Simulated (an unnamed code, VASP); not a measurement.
## MgO in VASP and in the unnamed code

The input INCAR:

```
PREC = Accurate
ENCUT = 520
EDIFF = 1E-6
ISMEAR = 0
SIGMA = 0.02
LREAL = F
LASPH = T
NELM = 120
ALGO = Normal
ISIF = 2
LWAVE = F
LCHARG = F
LDIPOL = T
IDIPOL = 3
DIPOL = 0.5 0.5 0.500
NBANDS = 11
GGA_COMPAT = F
NELMDL = -8
```

Contents of KPOINTS:

```
regular mesh
0
Gamma
  9 9 1
```

File POSCAR:

```
MgO
1.0
    3.3330000000      0.0000000000      0.0000000000
   -1.6665000000      2.8864626708      0.0000000000
    0.0000000000      0.0000000000     28.0000000000
Mg O
1 1
Direct
    0.3333333333      0.6666666667      0.5000000000
    0.6666666667      0.3333333333      0.5000000000
```

Input for the unnamed code:

```yaml
crystal:
  lattice:
    - [3.333, 0.0, 0.0]
    - [-1.6665, 2.8864626708, 0.0]
    - [0.0, 0.0, 28.0]
  atoms:
    - { symbol: Mg, position: [0.3333333333, 0.6666666667, 0.5] }
    - { symbol: O, position: [0.6666666667, 0.3333333333, 0.5] }
  periodic: [true, true, false]
basis:
  ecutwfc: 420
kpoints:
  mp_grid: { grid: [9, 9, 1] }
hamiltonian:
  xc: lda
scf:
  occupations: { method: gaussian, width: 0.02 }
output:
  forces: true
  stress: true
  eigenvalues: true
```

Alike in both runs: task single point; functional LDA; k mesh 9 × 9 × 1; occupations gaussian, width 0.02 eV; no spin polarisation.

```csv
,VASP,unnamed code
version,VASP 6.6.1,unnamed code
potentials or method,"VASP PAW LDA potentials, release 64 (Mg, O), cutoff 520 eV","scalar-relativistic, plane waves, PAW"
valence electrons in the cell,8,16
```

```tsv
	VASP	unnamed code	unnamed code less VASP
gap on the k mesh at the Fermi level (eV)	3.29	3.30	+0.003
least direct gap on the mesh (eV)	3.67	3.67	-0.002
```

LDA's correlation is that of Perdew and Zunger in VASP and of Perdew and Wang (1992) in the unnamed code. VASP's potentials hold 8 valence electrons a cell and the unnamed code's 16, so a difference there can come from the potentials and not from the codes.

Cost of the runs:

|  | VASP | unnamed code |
| --- | --- | --- |
| wall time | not given | 0.66 s |
| run on | 1 core | 4 threads |
| processor | AMD EPYC 7R43 (Zen 3) | Intel Xeon 6975P-C (Granite Rapids) |
| launch command | `mpirun -np 1 vasp_std > vasp.out` | `dft run input.yaml --threads 4 --pin off --max-ram 12288MiB --backend cpu --events-out ev --progress --plain --runs-dir out` |

Each time is that of a single run on a shared host, so it is rough. A run may also have computed things that aren't shown. The unnamed code was a development build. These times show the scale of the cost.
